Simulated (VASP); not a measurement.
## AcP: single point with PBE

Crystal: AcP.

```
Ac P
1.0
     3.76914    0.00000    0.00000
     0.00000    3.76914    0.00000
     0.00000    0.00000    3.76914
Ac P
1 1
Cartesian
  0.0000 0.0000 0.0000
  1.8846 1.8846 1.8846
```

```
Program             : VASP 6.6.1
Task                : single point
Functional          : PBE
Potentials or basis : VASP PAW PBE potentials, release 64 (Ac, P)
Cutoff              : 500 eV
k mesh              : 10 × 10 × 10
Occupations         : tetrahedron
Spin                : no spin polarisation
```

```json
{
 "Pressure": "0.0 GPa",
 "Band gap on the k mesh": "zero (bands 8 and 9 overlap by 0.37 eV)"
}
```

Levels at points of the mesh, in eV from the Fermi level:
| k point | band 6 | band 7 | band 8 | band 9 | band 10 | band 11 |
| --- | --- | --- | --- | --- | --- | --- |
| (0.00, 0.00, 0.00) | -0.61 | -0.61 | 0.17 | 0.17 | 0.17 | 3.24 |
| (0.50, 0.00, 0.00) | -4.23 | -0.87 | -0.87 | 0.52 | 2.73 | 4.49 |
| (0.50, 0.50, 0.00) | -1.55 | -1.55 | -0.09 | 0.21 | 2.72 | 2.72 |
| (0.50, 0.50, 0.50) | -3.73 | -3.73 | -3.73 | 4.96 | 4.96 | 4.96 |

Wall time 56 s on 1 thread of Intel Xeon 8259CL (shared host), peak memory 0.2 GiB.

Caveat: spin-orbit coupling is left out, which moves the levels of the heavy elements; tetrahedron occupations give inexact forces and stress in metals.
